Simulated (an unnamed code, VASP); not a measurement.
One calculation of AlN, two programs

The input POSCAR:

```
AlN
1.0
    4.3698012565      0.0000000000      0.0000000000
    0.0000000000     -4.3698012565      0.0000000000
    0.0000000000      0.0000000000     -4.3698012565
Al N
4 4
Direct
    0.0000000000      0.0000000000      0.0000000000
    0.5000000000      0.5000000000      0.0000000000
    0.5000000000      0.0000000000      0.5000000000
    0.0000000000      0.5000000000      0.5000000000
    0.7338183309      0.7338183309      0.7500000000
    0.2500000000      0.2500000000      0.7500000000
    0.2500000000      0.7500000000      0.2500000000
    0.7500000000      0.2500000000      0.2500000000
```

The input INCAR.step1:

```
SYSTEM = AlN
PREC     = Accurate       ! precision mode
ENCUT    = 520            ! plane-wave cutoff, eV
ISMEAR   = 0              ! smearing method
SIGMA    = 0.05           ! smearing width, eV
LREAL    = .False.        ! projectors in reciprocal space
LASPH    = .True.         ! aspherical terms in the spheres
NELM     = 80             ! most SCF steps
NBANDS   = 26             ! bands
GGA      = PE             ! functional
ALGO     = Normal         ! electronic algorithm
EDIFF    = 1E-4           ! SCF threshold, eV
LWAVE    = .True.         ! write WAVECAR
LCHARG   = .False.        ! write CHGCAR
```

INCAR.step2

```
SYSTEM = AlN
PREC     = Accurate       ! precision mode
ENCUT    = 520            ! plane-wave cutoff, eV
EDIFF    = 1E-7           ! SCF threshold, eV
ISMEAR   = 0              ! smearing method
SIGMA    = 0.05           ! smearing width, eV
LREAL    = .False.        ! projectors in reciprocal space
LASPH    = .True.         ! aspherical terms in the spheres
NELM     = 80             ! most SCF steps
ALGO     = Normal         ! electronic algorithm
ISIF     = 2              ! what is computed and relaxed
LWAVE    = .False.        ! write WAVECAR
LCHARG   = .False.        ! write CHGCAR
METAGGA  = R2SCAN         ! meta-GGA
LMIXTAU  = .True.       
NBANDS   = 26             ! bands
ISTART   = 1
```

Contents of KPOINTS:

```
Automatic mesh
0
Gamma
  6 6 6
  0 0 0
```

Input for the unnamed code:

```yaml
crystal:
  lattice:
    - [4.3698012565, 0.0, 0.0]
    - [0.0, -4.3698012565, 0.0]
    - [0.0, 0.0, -4.3698012565]
  atoms:
    - { symbol: Al, position: [0.0, 0.0, 0.0] }
    - { symbol: Al, position: [0.5, 0.5, 0.0] }
    - { symbol: Al, position: [0.5, 0.0, 0.5] }
    - { symbol: Al, position: [0.0, 0.5, 0.5] }
    - { symbol: "N", position: [0.7338183309, 0.7338183309, 0.75] }
    - { symbol: "N", position: [0.25, 0.25, 0.75] }
    - { symbol: "N", position: [0.25, 0.75, 0.25] }
    - { symbol: "N", position: [0.75, 0.25, 0.25] }
basis:
  ecutwfc: 500
kpoints:
  mp_grid: { grid: [6, 6, 6] }
hamiltonian:
  xc: r2scan
scf:
  occupations: { method: gaussian, width: 0.05 }
output:
  forces: true
  stress: true
  eigenvalues: true
```

Alike in both runs: task single point; functional r2SCAN; k mesh 6 × 6 × 6; occupations gaussian, width 0.05 eV; no spin polarisation.

|  | VASP | unnamed code |
| --- | --- | --- |
| version | VASP 6.6.1 | unnamed code |
| potentials or method | VASP PAW PBE potentials, release 64 (Al, N) | scalar-relativistic, plane waves, PAW |
| plane-wave cutoff (eV) | 520 | 500 |
| valence electrons in the cell | 32 | 32 |

```csv
,VASP,unnamed code,unnamed code less VASP
gap on the k mesh at the Fermi level (eV),3.86,3.86,+0.007
least direct gap on the mesh (eV),3.86,3.86,+0.007
pressure (GPa),0.0,0.4,+0.38
"traceless stress, the component that is largest in VASP (GPa)",1.23,1.21,-0.025
rms of the force components (eV/Å),0.492,0.487,-0.0048
```

VASP's potentials were made for PBE, not for r2SCAN. Atom by atom the forces differ by 0.005 eV/Å (rms over components). With one functional, cell and mesh, what is left measures potentials, basis and numerics.

Time and hardware:

|  | unnamed code | VASP |
| --- | --- | --- |
| wall time | 42 s | not given |
| run on | 1 thread | 1 core |
| processor | Intel Xeon at 2.5 GHz (Skylake/Cascade Lake) | Intel Xeon Platinum 8488C (Sapphire Rapids) |
| launch command | `dft run input.yaml --threads 1 --pin off --max-ram 2560MiB --backend cpu --events-out ev --progress --plain --runs-dir out` | `mpirun -np 1 vasp_std > vasp.out` |

Each run was timed once on a shared host, so it is rough. A run may also have computed things that aren't shown. The unnamed code was a development build.
